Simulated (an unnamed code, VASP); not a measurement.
**HgTe: VASP beside the unnamed code**

```
Hg Te
1.0
     0.00000    3.28916    3.28916
     3.28916    0.00000    3.28916
     3.28916    3.28916    0.00000
Hg Te
1 1
Direct
  0.00000 0.00000 0.00000
  0.25000 0.25000 0.25000
```

Alike in both runs: task single point; functional r2SCAN; k mesh 6 × 6 × 6; occupations fermi-dirac, width 0.02 eV; no spin polarisation.

|  | VASP | unnamed code |
| --- | --- | --- |
| version | VASP 6.6.1 | unnamed code |
| potentials or method | VASP PAW PBE potentials, release 64 (Hg, Te) | plane waves, PAW |
| plane-wave cutoff (eV) | 520 | 500 |
| valence electrons in the cell | 18 | 36 |

|  | VASP | unnamed code | unnamed code less VASP |
| --- | --- | --- | --- |
| pressure (GPa) | 0.0 | 0.0 | -0.06 |

VASP's potentials were made for PBE, not for r2SCAN. The functional is the same, so the differences come from potentials, cutoffs and numerics. VASP's potentials hold 18 valence electrons a cell and the unnamed code's 36, so a difference there can come from the potentials and not from the codes.

Spin-orbit coupling is off throughout.
